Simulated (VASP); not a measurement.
# TaN (P6/mmm) in VASP: a series of runs

The runs below take TaN through single point, with PBE+D3(BJ).

All numbers are computed with VASP 6.6.1; they aren't measurements. Logs are shortened: lines on timing, memory, paths and dates and some standing lists are left out, and cuts for length are marked.

## 1. The cell of the first run

It takes space group P6/mmm (No. 191, hexagonal). The conventional cell has a = 5.215 Å, b = 5.215 Å, c = 2.912 Å, α = 90.00°, β = 90.00°, γ = 120.00°. Ta (site symmetry 6/mmm) has 6 N at 2.61 Å and 14 Ta at 2.91 to 3.34 Å within 3.4 Å. Within 3.1 Å of Ta (site symmetry -6m2) lie 6 N at 2.09 Å and 5 Ta at 2.91 to 3.01 Å. Within 3.0 Å of N (site symmetry mmm) lie 6 Ta at 2.09 to 2.61 Å and 6 N at 2.61 to 2.91 Å.

## 2. Single point, PBE+D3(BJ)

Input file INCAR:

```
PREC     = Accurate       # precision mode
ENCUT    = 700            # plane-wave cutoff, eV
EDIFF    = 1E-6           # SCF threshold, eV
ISMEAR   = 0              # smearing method
SIGMA    = 0.1            # smearing width, eV
LREAL    = F              # projectors in reciprocal space
LASPH    = T              # aspherical terms in the spheres
NELM     = 120            # most SCF steps
ALGO     = Normal         # electronic algorithm
ISIF     = 2              # what is computed and relaxed
LWAVE    = F              # write WAVECAR
LCHARG   = F              # write CHGCAR
GGA      = PE             # functional
IVDW     = 12             # dispersion correction
NBANDS   = 36             # bands
GGA_COMPAT= F
```

Input file KPOINTS:

```
Automatic mesh
0
Gamma
  12 12 12
```

Input file POSCAR:

```
TaN
1.0
    5.2151409708      0.0000000000      0.0000000000
   -2.6075704854      4.5164445650      0.0000000000
    0.0000000000      0.0000000000      2.9116788994
Ta N
3 3
Direct
    0.0000000000      0.0000000000      0.0000000000
    0.3333333333      0.6666666667      0.5000000000
    0.6666666667      0.3333333333      0.5000000000
    0.5000000000      0.0000000000      0.0000000000
    0.5000000000      0.5000000000      0.0000000000
    0.0000000000      0.5000000000      0.0000000000
```

Potentials or basis: VASP PAW PBE potentials, release 64 (Ta_sv_GW, N).

The run is started by

```
> cat potpaw_PBE.64/Ta_sv_GW/POTCAR potpaw_PBE.64/N/POTCAR > POTCAR
> mpirun -np 1 vasp_std > vasp.out
```

OUTCAR:

```text
PREC = Accurate
   ENCUT = 700
   EDIFF = 1E-6
   ISMEAR = 0
   LREAL = F
   LASPH = T
   NELM = 120
   ISIF = 2
   GGA = PE
   IVDW = 12
 IVDW          = 12

 ion  position               nearest neighbor table
   1  0.000  0.000  0.000-
   2  0.333  0.667  0.500-   4 2.09   4 2.09   6 2.09   6 2.09   5 2.09   5 2.09   3 3.01   3 3.01
                             3 3.01
   3  0.667  0.333  0.500-   4 2.09   4 2.09   6 2.09   6 2.09   5 2.09   5 2.09   2 3.01   2 3.01
                             2 3.01
   4  0.500  0.000  0.000-   2 2.09   3 2.09   2 2.09   3 2.09
   5  0.500  0.500  0.000-   2 2.09   3 2.09   2 2.09   3 2.09
   6  0.000  0.500  0.000-   2 2.09   3 2.09   2 2.09   3 2.09

  LATTYP: Found a hexagonal cell.
 ALAT       =     5.2151409708
 C/A-ratio  =     0.5583125971

  Lattice vectors:

 A1 = (   5.2151409708,   0.0000000000,   0.0000000000)
 A2 = (  -2.6075704854,   4.5164445650,   0.0000000000)
 A3 = (   0.0000000000,   0.0000000000,   2.9116788994)

Analysis of symmetry for initial positions (statically):
=====================================================================
 Subroutine PRICEL returns:
 Original cell was already a primitive cell.

 Routine SETGRP: Setting up the symmetry group for a
 hexagonal supercell.

 Subroutine GETGRP returns: Found 24 space group operations
 (whereof 24 operations were pure point group operations)
 out of a pool of 24 trial point group operations.

The static configuration has the point symmetry D_6h.

Analysis of symmetry for dynamics (positions and initial velocities):
=====================================================================
 Subroutine PRICEL returns:
 Original cell was already a primitive cell.

 Routine SETGRP: Setting up the symmetry group for a
 hexagonal supercell.

 Subroutine GETGRP returns: Found 24 space group operations
 (whereof 24 operations were pure point group operations)
 out of a pool of 24 trial point group operations.

The dynamic configuration has the point symmetry D_6h.

 Subroutine INISYM returns: Found 24 space group operations
 (whereof 24 operations are pure point group operations),
 and found     1 'primitive' translations

----------------------------------------------------------------------------------------

                                     Primitive cell

  volume of cell :      68.5814

  direct lattice vectors                    reciprocal lattice vectors
     5.215140971  0.000000000  0.000000000     0.191749371  0.110706551  0.000000000
    -2.607570485  4.516444565  0.000000000     0.000000000  0.221413102  0.000000000
     0.000000000  0.000000000  2.911678899     0.000000000  0.000000000  0.343444464

  length of vectors
     5.215140971  5.215140971  2.911678899     0.221413102  0.221413102  0.343444464

  position of ions in fractional coordinates (direct lattice)
     0.000000000  0.000000000  0.000000000
     0.333333333  0.666666667  0.500000000
     0.666666667  0.333333333  0.500000000
     0.500000000  0.000000000  0.000000000
     0.500000000  0.500000000  0.000000000
     1.000000000  0.500000000  0.000000000

  ion indices of the primitive-cell ions
   primitive index   ion index
                 1           1
                 2           2
                 3           3
                 4           4
                 5           5
                 6           6

----------------------------------------------------------------------------------------

 KPOINTS: Automatic mesh

Automatic generation of k-mesh.
 Grid dimensions read from file:
 generate k-points for:   12   12   12

 Generating k-lattice:

  Cartesian coordinates                     Fractional coordinates (reciprocal lattice)
     0.015979114  0.009225546  0.000000000     0.083333333  0.000000000  0.000000000
     0.000000000  0.018451092  0.000000000     0.000000000  0.083333333  0.000000000
     0.000000000  0.000000000  0.028620372     0.000000000  0.000000000  0.083333333

  Length of vectors
     0.018451092  0.018451092  0.028620372

  Shift w.r.t. Gamma in fractional coordinates (k-lattice)
     0.000000000  0.000000000  0.000000000

 Subroutine IBZKPT returns following result:
 ===========================================

 Found    133 irreducible k-points:

 Following reciprocal coordinates:
            Coordinates               Weight
  0.000000  0.000000  0.000000      1.000000
  0.083333 -0.000000  0.000000      6.000000
  0.166667  0.000000  0.000000      6.000000
  0.250000  0.000000  0.000000      6.000000
  0.333333  0.000000  0.000000      6.000000
  0.416667  0.000000  0.000000      6.000000
[... 16 lines left out ...]
  0.250000  0.000000  0.083333     12.000000
  0.333333  0.000000  0.083333     12.000000
 [... further k-points ...]
   k-points           NKPTS =    133   k-points in BZ     NKDIM =    133   number of bands    NBANDS=     36
   number of dos      NEDOS =    301   number of ions     NIONS =      6
   total plane-waves  NPLWV =  64512
   dimension x,y,z NGX =    48 NGY =   48 NGZ =   28
   dimension x,y,z NGXF=    96 NGYF=   96 NGZF=   56
   ions per type =               3   3
   NGX,Y,Z   is equivalent  to a cutoff of  15.30, 15.30, 15.99 a.u.
   NGXF,Y,Z  is equivalent  to a cutoff of  30.60, 30.60, 31.97 a.u.
 SYSTEM =  unknown system
   PREC   = accura    normal or accurate (medium, high low for compatibility)
   ISTART =      0    job   : 0-new  1-cont  2-samecut
   ICHARG =      2    charge: 1-file 2-atom 10-const
   ISPIN  =      1    spin polarized calculation?
   LNONCOLLINEAR =      F non collinear calculations
   LSORBIT =      F    spin-orbit coupling
   LASPH  =      T    aspherical Exc in radial PAW
   ENCUT  =  700.0 eV  51.45 Ry    7.17 a.u.  11.25 11.25  6.28*2*pi/ulx,y,z
   NELM   =    120;   NELMIN=  2; NELMDL= -5     # of ELM steps
   EDIFF  = 0.1E-05   stopping-criterion for ELM
   LREAL  =      F    real-space projection
   EDIFFG = 0.1E-04   stopping-criterion for IOM
   NSW    =      0    number of steps for IOM
   IBRION =     -1    ionic relax: 0-MD 1-quasi-New 2-CG
   NFREE  =      0    steps in history (QN), initial steepest desc. (CG)
   ISIF   =      2    stress and relaxation
   ISYM   =      2    0-nonsym 1-usesym 2-fastsym
   POTIM  = 0.5000    time-step for ionic-motion
   TEBEG  =    0.0;   TEEND  =   0.0 temperature during run
   PSTRESS=    0.0 pullay stress
   NELECT =      54.0000    total number of electrons
   NUPDOWN=      -1.0000    fix difference up-down
   EMIN   =  10.00;   EMAX   =-10.00  energy-range for DOS
   EFERMI =   0.00;   METHOD = LEGACY
   ISMEAR =     0;   SIGMA  =   0.10  broadening in eV -4-tet -1-fermi 0-gaus
   EFERMI_NEDOS =   21; number of points for ismear=-14 and -15
   IALGO  =     38    algorithm
   IMIX   =      4    mixing-type and parameters
     AMIX     =   0.40;   BMIX     =  1.00
     AMIX_MAG =   1.60;   BMIX_MAG =  1.00
  volume/ion in A,a.u.               =      11.43        77.13
  Fermi-wavevector in a.u.,A,eV,Ry     =   1.511718  2.856732 31.093261  2.285290
  Thomas-Fermi vector in A             =   2.621738
   LORBIT       =      0    0 simple, 1 ext, 2 COOP (PROOUT), +10 PAW based schemes
   GGA     = PE    functional components
   LHFCALC =     F    Hartree Fock is set to
   AEXX    =    0.0000 exact exchange contribution
   IVDW    =    12    specifies the selected vdW correction
   LEPSILON=     F    determine dielectric tensor
   LRPA    =     F    only Hartree local field effects (RPA)
 non-spin polarized calculation
 Gauss-broadening in eV      SIGMA  =   0.10
  energy-cutoff  :      700.00
  volume of cell :       68.58
 maximum number of plane-waves:      2911
 NGX is ok and might be reduce to    48

 number of electron      54.0000002 magnetization

 Free energy of the ion-electron system (eV)
  ---------------------------------------------------
  ext. energy  EPLUGINS =         0.00000000
  ---------------------------------------------------
  free energy    TOTEN  =       -72.36440527 eV

  energy without entropy =      -72.36104152  energy(sigma->0) =      -72.36272340

 E-fermi :  12.0928     XC(G=0): -13.3046

 val. band max:       12.0865122578   @ k =   0.1667   0.0000   0.2500
 cond. band min:      12.1142215233   @ k =   0.1667   0.0000   0.1667
 fundamental gap:      0.0277092655
 Fermi energy:        12.0928496091

 k-point     1 :       0.0000    0.0000    0.0000
  band No.  band energies     occupation
      1     -57.3050      2.00000
      2     -57.2606      2.00000
      3     -56.9527      2.00000
      4     -24.1242      2.00000
      5     -24.1242      2.00000
      6     -23.7515      2.00000
[... 28 lines left out ...]
     35      15.2980      0.00000
     36      15.3405      0.00000

 k-point     2 :       0.0833   -0.0000    0.0000
  band No.  band energies     occupation
      1     -57.3044      2.00000
      2     -57.2613      2.00000
      3     -56.9527      2.00000
      4     -24.1296      2.00000
      5     -24.1218      2.00000
      6     -23.7461      2.00000
[... 28 lines left out ...]
     35      15.3084      0.00000
     36      15.3462      0.00000

 k-point     3 :       0.1667    0.0000    0.0000
  band No.  band energies     occupation
      1     -57.3024      2.00000
      2     -57.2632      2.00000
      3     -56.9528      2.00000
      4     -24.1435      2.00000
      5     -24.1126      2.00000
      6     -23.7359      2.00000
[... 28 lines left out ...]
     35      15.3868      0.00000
     36      15.6078      0.00000

 k-point     4 :       0.2500    0.0000    0.0000
  band No.  band energies     occupation
      1     -57.2993      2.00000
      2     -57.2662      2.00000
      3     -56.9529      2.00000
      4     -24.1608      2.00000
      5     -24.0934      2.00000
      6     -23.7366      2.00000
[... 28 lines left out ...]
     35      15.5425      0.00000
     36      15.6374      0.00000

 k-point     5 :       0.3333    0.0000    0.0000
  band No.  band energies     occupation
      1     -57.2955      2.00000
      2     -57.2699      2.00000
      3     -56.9530      2.00000
      4     -24.1768      2.00000
      5     -24.0631      2.00000
      6     -23.7612      2.00000
[... 655 lines left out ...]
 k-point    22 :       0.1667    0.0000    0.0833
  band No.  band energies     occupation
      1     -57.2993      2.00000
      2     -57.2602      2.00000
      3     -56.9503      2.00000
      4     -24.1325      2.00000
      5     -24.1020      2.00000
      6     -23.7271      2.00000
[... 28 lines left out ...]
     35      15.1725      0.00000
     36      15.6792      0.00000

 k-point    23 :       0.2500    0.0000    0.0833
  band No.  band energies     occupation
      1     -57.2962      2.00000
      2     -57.2632      2.00000
      3     -56.9504      2.00000
      4     -24.1493      2.00000
      5     -24.0827      2.00000
      6     -23.7288      2.00000
[... 28 lines left out ...]
     35      15.4061      0.00000
     36      15.7069      0.00000

 k-point    24 :       0.3333    0.0000    0.0833
  band No.  band energies     occupation
      1     -57.2924      2.00000
      2     -57.2669      2.00000
      3     -56.9506      2.00000
      4     -24.1647      2.00000
      5     -24.0528      2.00000
      6     -23.7541      2.00000
[... 28 lines left out ...]
     35      15.6001      0.00000
     36      15.7182      0.00000

 [... further k-points ...]

------------------------ aborting loop because EDIFF is reached ----------------------------------------

 Edisp (eV)   -2.62837

 E8    (eV) :    -1.2146

  FORCE on cell =-STRESS in cart. coord.  units (eV):
  Direction    XX          YY          ZZ          XY          YZ          ZX
  --------------------------------------------------------------------------------------
  -------------------------------------------------------------------------------------
  Total      -0.00856    -0.00856     0.06332     0.00000    -0.00000     0.00000
  in kB      -0.19995    -0.19995     1.47920     0.00000    -0.00000     0.00000
  external pressure =        0.36 kB  Pullay stress =        0.00 kB

 VOLUME and BASIS-vectors are now :
 -----------------------------------------------------------------------------
  energy-cutoff  :      700.00
  volume of cell :       68.58
      direct lattice vectors                 reciprocal lattice vectors
     5.215140971  0.000000000  0.000000000     0.191749371  0.110706551  0.000000000
    -2.607570485  4.516444565  0.000000000     0.000000000  0.221413102  0.000000000
     0.000000000  0.000000000  2.911678899     0.000000000  0.000000000  0.343444464

 POSITION                                       TOTAL-FORCE (eV/Angst)
 -----------------------------------------------------------------------------------
      0.00000      0.00000      0.00000        -0.000000      0.000000     -0.000000
     -0.00000      3.01096      1.45584        -0.000000     -0.000000      0.000000
      2.60757      1.50548      1.45584         0.000000      0.000000     -0.000000
      2.60757      0.00000      0.00000        -0.000000      0.000000     -0.000000
      1.30379      2.25822      0.00000        -0.000000      0.000000     -0.000000
     -1.30379      2.25822      0.00000        -0.000000      0.000000     -0.000000
 -----------------------------------------------------------------------------------
    total drift:                               -0.000000      0.000000     -0.000000

  FREE ENERGIE OF THE ION-ELECTRON SYSTEM (eV)
  ---------------------------------------------------
  free  energy   TOTEN  =       -74.9927767171 eV

  energy  without entropy=      -74.9894129633  energy(sigma->0) =      -74.99109484
```

It took 19 min on 1 thread of Intel Xeon Platinum 8259CL at 2.50GHz (Skylake/Cascade Lake), shared host; peak memory 0.56 GiB.

Results:

```yaml
Free_energy: -74.9928 eV
Pressure: 0.0 GPa
Band_gap_on_the_k_mesh: zero (bands 27 and 28 overlap by 2.14 eV)
Dispersion_energy_per_atom: -0.438 eV
```

Stress tensor (GPa, compression positive):
```
-0.02  0.00  0.00
 0.00 -0.02  0.00
 0.00  0.00  0.15
```

Caveat: spin-orbit coupling is left out, which moves the levels of the heavy elements.

## 3. Single point, PBE+D3(BJ)

Input file INCAR:

```
SYSTEM = TaN
PREC     = Accurate       ! precision mode
ENCUT    = 600            ! plane-wave cutoff, eV
EDIFF    = 1E-6           ! SCF threshold, eV
ISMEAR   = 0              ! smearing method
SIGMA    = 0.1            ! smearing width, eV
LREAL    = .FALSE.        ! projectors in reciprocal space
LASPH    = .TRUE.         ! aspherical terms in the spheres
NELM     = 120            ! most SCF steps
ALGO     = Normal         ! electronic algorithm
ISIF     = 2              ! what is computed and relaxed
LWAVE    = .FALSE.        ! write WAVECAR
LCHARG   = .FALSE.        ! write CHGCAR
GGA      = PE             ! functional
IVDW     = 12             ! dispersion correction
NBANDS   = 33             ! bands
GGA_COMPAT= .FALSE.
```

Input file KPOINTS:

```
regular mesh
0
G
  12 12 12
  0 0 0
```

Edit POSCAR of step 2 so:

```diff
@@ -4,3 +4,3 @@
    -2.6075704854      4.5164445650      0.0000000000
-    0.0000000000      0.0000000000      2.9116788994
+    0.0000000000      0.0000000000      2.9116788990
 Ta N
```

Potentials or basis: VASP PAW PBE potentials, release 64 (Ta_pv, N).

The run is started by

```
> cat potpaw_PBE.64/Ta_pv/POTCAR potpaw_PBE.64/N/POTCAR > POTCAR
> mpirun -np 1 vasp_std > vasp.out
```

OUTCAR:

```text
SYSTEM = TaN
   PREC = Accurate
   ENCUT = 600
   EDIFF = 1E-6
   ISMEAR = 0
   LREAL = .FALSE.
   LASPH = .TRUE.
   NELM = 120
   ISIF = 2
   GGA = PE
   IVDW = 12
 IVDW          = 12

 ion  position               nearest neighbor table
   1  0.000  0.000  0.000-   5 2.61   6 2.61   6 2.61   5 2.61   4 2.61   4 2.61   3 3.34   3 3.34
                             2 3.34   2 3.34   2 3.34   3 3.34   2 3.34   3 3.34   2 3.34   3 3.34
   2  0.333  0.667  0.500-   4 2.09   4 2.09   6 2.09   6 2.09   5 2.09   5 2.09   3 3.01   3 3.01
                             3 3.01   1 3.34   1 3.34   1 3.34   1 3.34   1 3.34   1 3.34
[... 1082 lines left out ...]
  Total       0.27082     0.27082     0.38407     0.00000     0.00000     0.00000
  in kB       6.32674     6.32674     8.97241     0.00000     0.00000     0.00000
  external pressure =        7.21 kB  Pullay stress =        0.00 kB

 VOLUME and BASIS-vectors are now :
 -----------------------------------------------------------------------------
  energy-cutoff  :      600.00
  volume of cell :       68.58
      direct lattice vectors                 reciprocal lattice vectors
     5.215140971  0.000000000  0.000000000     0.191749371  0.110706551  0.000000000
    -2.607570485  4.516444565  0.000000000     0.000000000  0.221413102  0.000000000
     0.000000000  0.000000000  2.911678899     0.000000000  0.000000000  0.343444464

 POSITION                                       TOTAL-FORCE (eV/Angst)
 -----------------------------------------------------------------------------------
      0.00000      0.00000      0.00000        -0.000000      0.000000     -0.000000
     -0.00000      3.01096      1.45584        -0.000000      0.000000      0.000000
      2.60757      1.50548      1.45584         0.000000     -0.000000     -0.000000
      2.60757      0.00000      0.00000        -0.000000      0.000000     -0.000000
      1.30379      2.25822      0.00000        -0.000000      0.000000     -0.000000
     -1.30379      2.25822      0.00000        -0.000000      0.000000     -0.000000
 -----------------------------------------------------------------------------------
    total drift:                                0.000000      0.000000     -0.000000

  FREE ENERGIE OF THE ION-ELECTRON SYSTEM (eV)
  ---------------------------------------------------
  free  energy   TOTEN  =       -67.3964996550 eV

  energy  without entropy=      -67.3931664745  energy(sigma->0) =      -67.39483306
```

It took 7.2 min on 1 thread of Oxide Virtual Turin-like, shared host; peak memory 0.38 GiB.

Results:

| Item | Value |
| --- | --- |
| Free energy | -67.3965 eV |
| Pressure | 0.7 GPa |
| Band gap on the k mesh | zero (bands 24 and 25 overlap by 2.15 eV) |
| Dispersion energy per atom | -0.438 eV |

Levels at points of the mesh, in eV from the Fermi level:
```csv
k point,band 21,band 22,band 23,band 24,band 25,band 26,band 27,band 28
"(0.00, 0.00, 0.00)",-3.07,-2.54,-2.12,-1.27,-1.27,0.81,0.81,1.14
"(0.50, 0.00, 0.00)",-3.44,-2.98,-1.74,-0.74,1.27,1.79,1.81,2.22
"(0.00, 0.00, 0.50)",-3.15,-3.15,-1.96,0.83,0.83,1.45,1.69,2.43
"(0.50, 0.00, 0.50)",-3.41,-3.12,-2.16,-1.27,1.00,1.31,3.02,3.32
```

Caveat: spin-orbit coupling is left out, which moves the levels of the heavy elements.

The gap in the log of VASP goes by the Fermi energy; the results here count the filled bands.